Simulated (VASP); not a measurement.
# GaAs3 (Pm-3m) in VASP: relaxation of cell and atoms with PBE

Aim: the relaxation of cell and atoms of GaAs3 with PBE.

All numbers are computed with VASP 6.6.1; they aren't measurements. Logs are shortened: lines on timing, memory, paths and dates and some standing lists are left out, and cuts for length are marked.

### Step 1. The cell of the first run

Symmetry: Pm-3m, No. 221, cubic system. Conventional cell: a = 4.482 Å, b = 4.482 Å, c = 4.482 Å, α = 90.00°, β = 90.00°, γ = 90.00°. Ga (site symmetry m-3m) has 12 As at 3.17 Å within 4.2 Å. Within 4.2 Å of As (site symmetry 4/mmm) lie 4 Ga at 3.17 Å and 8 As at 3.17 Å.

The cell was generated, and may not be a known phase.

### Step 2. Relaxation of cell and atoms, PBE

INCAR

```
ALGO     = Normal         # electronic algorithm
EDIFF    = 1E-7           # SCF threshold, eV
EDIFFG   = -0.04          # ionic threshold
ENCUT    = 500            # plane-wave cutoff, eV
GGA      = PE             # functional
GGA_COMPAT= False        
IBRION   = 2              # ionic algorithm
ISIF     = 3              # what is computed and relaxed
ISMEAR   = 0              # smearing method
LASPH    = True           # aspherical terms in the spheres
LCHARG   = False          # write CHGCAR
LREAL    = False          # projectors in reciprocal space
LWAVE    = False          # write WAVECAR
NELM     = 120            # most SCF steps
NELMIN   = 4            
NSW      = 90             # ionic steps
PREC     = Accurate       # precision mode
SIGMA    = 0.1            # smearing width, eV
```

KPOINTS

```
k-points
0
Gamma
  4 4 4
```

POSCAR

```
GaAs3
1.0
    4.4822214400      0.0000000000      0.0000000000
    0.0000000000      4.4822214400      0.0000000000
    0.0000000000      0.0000000000      4.4822214400
Ga As
1 3
Direct
    0.0000000000      0.0000000000      0.0000000000
    0.0000000000      0.5000000000      0.5000000000
    0.5000000000      0.0000000000      0.5000000000
    0.5000000000      0.5000000000      0.0000000000
```

Potentials or basis: VASP PAW PBE potentials, release 64 (Ga_d, As).

On the command line:

```bash
cat potpaw_PBE.64/Ga_d/POTCAR potpaw_PBE.64/As/POTCAR > POTCAR
mpirun -np 1 vasp_std > vasp.out
```

OUTCAR:

```text
EDIFF = 1E-7
   EDIFFG = -0.04
   ENCUT = 500
   GGA = PE
   IBRION = 2
   ISIF = 3
   ISMEAR = 0
   LASPH = True
   LREAL = False
   NELM = 120
   NELMIN = 4
   NSW = 90
   PREC = Accurate

 ion  position               nearest neighbor table
   1  0.000  0.000  0.000-
   2  0.000  0.500  0.500-
   3  0.500  0.000  0.500-
   4  0.500  0.500  0.000-

  LATTYP: Found a simple cubic cell.
 ALAT       =     4.4822214400

  Lattice vectors:

 A1 = (   4.4822214400,   0.0000000000,   0.0000000000)
 A2 = (   0.0000000000,   4.4822214400,   0.0000000000)
 A3 = (   0.0000000000,   0.0000000000,   4.4822214400)

Analysis of symmetry for initial positions (statically):
=====================================================================
 Subroutine PRICEL returns:
 Original cell was already a primitive cell.

 Routine SETGRP: Setting up the symmetry group for a
 simple cubic supercell.

 Subroutine GETGRP returns: Found 48 space group operations
 (whereof 48 operations were pure point group operations)
 out of a pool of 48 trial point group operations.

The static configuration has the point symmetry O_h .

Analysis of symmetry for dynamics (positions and initial velocities):
=====================================================================
 Subroutine PRICEL returns:
 Original cell was already a primitive cell.

 Routine SETGRP: Setting up the symmetry group for a
 simple cubic supercell.

 Subroutine GETGRP returns: Found 48 space group operations
 (whereof 48 operations were pure point group operations)
 out of a pool of 48 trial point group operations.

The dynamic configuration has the point symmetry O_h .

 Subroutine INISYM returns: Found 48 space group operations
 (whereof 48 operations are pure point group operations),
 and found     1 'primitive' translations

----------------------------------------------------------------------------------------

                                     Primitive cell

  volume of cell :      90.0492

  direct lattice vectors                    reciprocal lattice vectors
     4.482221440  0.000000000  0.000000000     0.223103658  0.000000000  0.000000000
     0.000000000  4.482221440  0.000000000     0.000000000  0.223103658  0.000000000
     0.000000000  0.000000000  4.482221440     0.000000000  0.000000000  0.223103658

  length of vectors
     4.482221440  4.482221440  4.482221440     0.223103658  0.223103658  0.223103658

  position of ions in fractional coordinates (direct lattice)
     0.000000000  0.000000000  0.000000000
     0.000000000  0.500000000  0.500000000
     0.500000000  0.000000000  0.500000000
     0.500000000  0.500000000  0.000000000

  ion indices of the primitive-cell ions
   primitive index   ion index
                 1           1
                 2           2
                 3           3
                 4           4

----------------------------------------------------------------------------------------

 KPOINTS: k-points

Automatic generation of k-mesh.
 Grid dimensions read from file:
 generate k-points for:    4    4    4

 Generating k-lattice:

  Cartesian coordinates                     Fractional coordinates (reciprocal lattice)
     0.055775915  0.000000000  0.000000000     0.250000000  0.000000000  0.000000000
     0.000000000  0.055775915  0.000000000     0.000000000  0.250000000  0.000000000
     0.000000000  0.000000000  0.055775915     0.000000000  0.000000000  0.250000000

  Length of vectors
     0.055775915  0.055775915  0.055775915

  Shift w.r.t. Gamma in fractional coordinates (k-lattice)
     0.000000000  0.000000000  0.000000000

 Subroutine IBZKPT returns following result:
 ===========================================

 Found     10 irreducible k-points:

 Following reciprocal coordinates:
            Coordinates               Weight
  0.000000  0.000000  0.000000      1.000000
  0.250000  0.000000  0.000000      6.000000
  0.500000  0.000000  0.000000      3.000000
  0.250000  0.250000  0.000000     12.000000
  0.500000  0.250000  0.000000     12.000000
  0.500000  0.500000  0.000000      3.000000
  0.250000  0.250000  0.250000      8.000000
  0.500000  0.250000  0.250000     12.000000
  0.500000  0.500000  0.250000      6.000000
  0.500000  0.500000  0.500000      1.000000
   k-points           NKPTS =     10   k-points in BZ     NKDIM =     10   number of bands    NBANDS=     18
   number of dos      NEDOS =    301   number of ions     NIONS =      4
   total plane-waves  NPLWV =  46656
   dimension x,y,z NGX =    36 NGY =   36 NGZ =   36
   dimension x,y,z NGXF=    72 NGYF=   72 NGZF=   72
   ions per type =               1   3
   NGX,Y,Z   is equivalent  to a cutoff of  13.35, 13.35, 13.35 a.u.
   NGXF,Y,Z  is equivalent  to a cutoff of  26.70, 26.70, 26.70 a.u.
 SYSTEM =  unknown system
   PREC   = accura    normal or accurate (medium, high low for compatibility)
   ISTART =      0    job   : 0-new  1-cont  2-samecut
   ICHARG =      2    charge: 1-file 2-atom 10-const
   ISPIN  =      1    spin polarized calculation?
   LNONCOLLINEAR =      F non collinear calculations
   LSORBIT =      F    spin-orbit coupling
   LASPH  =      T    aspherical Exc in radial PAW
   ENCUT  =  500.0 eV  36.75 Ry    6.06 a.u.   8.17  8.17  8.17*2*pi/ulx,y,z
   NELM   =    120;   NELMIN=  4; NELMDL= -5     # of ELM steps
   EDIFF  = 0.1E-06   stopping-criterion for ELM
   LREAL  =      F    real-space projection
   EDIFFG = -.4E-01   stopping-criterion for IOM
   NSW    =     90    number of steps for IOM
   IBRION =      2    ionic relax: 0-MD 1-quasi-New 2-CG
   NFREE  =      1    steps in history (QN), initial steepest desc. (CG)
   ISIF   =      3    stress and relaxation
   ISYM   =      2    0-nonsym 1-usesym 2-fastsym
   POTIM  = 0.5000    time-step for ionic-motion
   TEBEG  =    0.0;   TEEND  =   0.0 temperature during run
   PSTRESS=    0.0 pullay stress
   NELECT =      28.0000    total number of electrons
   NUPDOWN=      -1.0000    fix difference up-down
   EMIN   =  10.00;   EMAX   =-10.00  energy-range for DOS
   EFERMI =   0.00;   METHOD = LEGACY
   ISMEAR =     0;   SIGMA  =   0.10  broadening in eV -4-tet -1-fermi 0-gaus
   EFERMI_NEDOS =   21; number of points for ismear=-14 and -15
   IALGO  =     38    algorithm
   IMIX   =      4    mixing-type and parameters
     AMIX     =   0.40;   BMIX     =  1.00
     AMIX_MAG =   1.60;   BMIX_MAG =  1.00
  volume/ion in A,a.u.               =      22.51       151.92
  Fermi-wavevector in a.u.,A,eV,Ry     =   1.109092  2.095880 16.736320  1.230085
  Thomas-Fermi vector in A             =   2.245627
   LORBIT       =      0    0 simple, 1 ext, 2 COOP (PROOUT), +10 PAW based schemes
   GGA     = PE    functional components
   LHFCALC =     F    Hartree Fock is set to
   AEXX    =    0.0000 exact exchange contribution
   IVDW    =     0    specifies the selected vdW correction
   LEPSILON=     F    determine dielectric tensor
   LRPA    =     F    only Hartree local field effects (RPA)
 conjugate gradient relaxation of ions
 non-spin polarized calculation
 Gauss-broadening in eV      SIGMA  =   0.10
  energy-cutoff  :      500.00
  volume of cell :       90.05
 maximum number of plane-waves:      2320
 NGX is ok and might be reduce to    36
   NGX = 17   NGY = 17   NGZ = 17

--------------------------------------- Ionic step        1  -------------------------------------------

 number of electron      27.9999992 magnetization

 Free energy of the ion-electron system (eV)
  ---------------------------------------------------
  ext. energy  EPLUGINS =         0.00000000
  ---------------------------------------------------
  free energy    TOTEN  =       -15.31466733 eV

  energy without entropy =      -15.29870867  energy(sigma->0) =      -15.30668800

 E-fermi :   4.2704     XC(G=0): -10.0674

 val. band max:        4.2505564452   @ k =   0.5000   0.2500   0.2500
 cond. band min:       4.6312534016   @ k =   0.2500   0.2500   0.2500
 fundamental gap:      0.3806969563
 Fermi energy:         4.2703566038

 k-point     1 :       0.0000    0.0000    0.0000
  band No.  band energies     occupation
      1     -10.2833      2.00000
      2     -10.2833      2.00000
      3     -10.2728      2.00000
      4     -10.2728      2.00000
      5     -10.2728      2.00000
      6      -8.6375      2.00000
[... 10 lines left out ...]
     17       6.4771      0.00000
     18       6.4771      0.00000
[... 247 lines left out ...]
 POSITION                                       TOTAL-FORCE (eV/Angst)
 -----------------------------------------------------------------------------------
      0.00000      0.00000      0.00000        -0.000000      0.000000      0.000000
      0.00000      2.13014      2.13014         0.000000     -0.000000      0.000000
      2.13014     -0.00000      2.13014         0.000000     -0.000000      0.000000
      2.13014      2.13014      0.00000         0.000000     -0.000000      0.000000
 -----------------------------------------------------------------------------------
    total drift:                                0.000000      0.000000     -0.000000

  FREE ENERGIE OF THE ION-ELECTRON SYSTEM (eV)
  ---------------------------------------------------
  free  energy   TOTEN  =       -15.6031991270 eV

  energy  without entropy=      -15.5887969942  energy(sigma->0) =      -15.59599806

--------------------------------------- Ionic step        3  -------------------------------------------

 number of electron      28.0000012 magnetization

 Free energy of the ion-electron system (eV)
  ---------------------------------------------------
  ext. energy  EPLUGINS =         0.00000000
  ---------------------------------------------------
  free energy    TOTEN  =       -15.60868475 eV

  energy without entropy =      -15.59499542  energy(sigma->0) =      -15.60184008

 E-fermi :   5.6651     XC(G=0): -10.6681

 val. band max:        5.6521032592   @ k =   0.5000   0.2500   0.2500
 cond. band min:       6.1673104157   @ k =   0.2500   0.2500   0.2500
 fundamental gap:      0.5152071565
 Fermi energy:         5.6651222209

 k-point     1 :       0.0000    0.0000    0.0000
  band No.  band energies     occupation
      1      -9.0010      2.00000
      2      -9.0010      2.00000
      3      -8.9812      2.00000
      4      -8.9812      2.00000
      5      -8.9812      2.00000
      6      -8.2958      2.00000
[... 10 lines left out ...]
     17       8.0663      0.00000
     18       8.0663      0.00000
[... 209 lines left out ...]
 POSITION                                       TOTAL-FORCE (eV/Angst)
 -----------------------------------------------------------------------------------
      0.00000      0.00000      0.00000        -0.000000     -0.000000      0.000000
      0.00000      2.14227      2.14227         0.000000      0.000000      0.000000
      2.14227     -0.00000      2.14227         0.000000      0.000000      0.000000
      2.14227      2.14227      0.00000         0.000000      0.000000      0.000000
 -----------------------------------------------------------------------------------
    total drift:                                0.000000     -0.000000     -0.000000

  FREE ENERGIE OF THE ION-ELECTRON SYSTEM (eV)
  ---------------------------------------------------
  free  energy   TOTEN  =       -15.6086847467 eV

  energy  without entropy=      -15.5949954230  energy(sigma->0) =      -15.60184008

 reached required accuracy - stopping structural energy minimisation
```

It took 32 s on 1 thread of Intel Xeon 8481C, shared host; peak memory 0.21 GiB.

Results:

```yaml
Free_energy: -15.6087 eV
Relaxed_volume: 19.66 Å³/atom
Relaxed_cell: a = 4.285 Å, b = 4.285 Å, c = 4.285 Å, α = 90.00°, β = 90.00°, γ = 90.00°
Space_group_after_relaxing_to_0.1_Å: Pm-3m (No. 221)
Energy_gained_by_relaxing: 73.5 meV/atom
Ionic_steps: 3
Pressure_after_relaxing: 0.0 GPa
Band_gap_on_the_k_mesh: zero (bands 14 and 15 overlap by 5.22 eV)
```

Step by step:
```tsv
step	energy change (eV)	largest force (eV/Å)	pressure (GPa)	volume (Å³)
1	0.0000	0.0000	-7.30	90.05
2	-0.2885	0.0000	1.33	77.32
3	-0.2940	0.0000	0.03	78.65
```

Final structure:
```cif
data_structure
_symmetry_space_group_name_H-M 'P 1'
_symmetry_Int_Tables_number 1
_cell_length_a 4.2845
_cell_length_b 4.2845
_cell_length_c 4.2845
_cell_angle_alpha 90.000
_cell_angle_beta 90.000
_cell_angle_gamma 90.000
_cell_volume 78.65
loop_
_atom_site_label
_atom_site_type_symbol
_atom_site_fract_x
_atom_site_fract_y
_atom_site_fract_z
_atom_site_occupancy
Ga1 Ga 0.00000 0.00000 0.00000 1
As1 As 0.00000 0.50000 0.50000 1
As2 As 0.50000 0.00000 0.50000 1
As3 As 0.50000 0.50000 0.00000 1
```

The gap in the log of VASP goes by the Fermi energy; the results here count the filled bands.